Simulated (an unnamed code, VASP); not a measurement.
## TiB2 in VASP and in the unnamed code

```
Ti B
1.0
     2.99430    0.00000    0.00000
    -1.49715    2.59314    0.00000
     0.00000    0.00000    3.15934
Ti B
1 2
Direct
  0.00000 0.00000 0.00000
  0.33333 0.66667 0.50000
  0.66667 0.33333 0.50000
```

Alike in both runs: functional LDA; k mesh 15 × 15 × 12; occupations fermi-dirac, width 0.15 eV; no spin polarisation.

The unnamed code relaxed the structure, and its values are those at the end. VASP's run is a single point on that final structure, the one shown.

|  | VASP | unnamed code |
| --- | --- | --- |
| version | VASP 6.6.1 | unnamed code |
| potentials or method | VASP PAW LDA potentials, release 64 (Ti_sv, B), cutoff 520 eV | scalar-relativistic, plane waves, PAW |
| valence electrons in the cell | 18 | 18 |

VASP gave:

| Item | Value |
| --- | --- |
| gap on the k mesh at the Fermi level (eV) | none |
| pressure (GPa) | 0.7 |

Problem. What did the unnamed code give for the same quantities?

Solution. gap on the k mesh at the Fermi level (eV): none; pressure (GPa): 0.0.

LDA's correlation is that of Perdew and Zunger in VASP and of Perdew and Wang (1992) in the unnamed code. A gap of «none» marks a metal or a gap that the smearing closes.

Run times:

- unnamed code: 4 s of wall time on 4 threads of an Intel Xeon 6975P-C (Granite Rapids), started by `dft run input.yaml --threads 4 --pin off --max-ram 10240MiB --backend cpu --events-out ev --progress --plain --runs-dir out`.

Each time is that of a single run on a shared host, so it is rough. The unnamed code's time covers its whole relaxation, of 4 steps. The unnamed code was a development build.
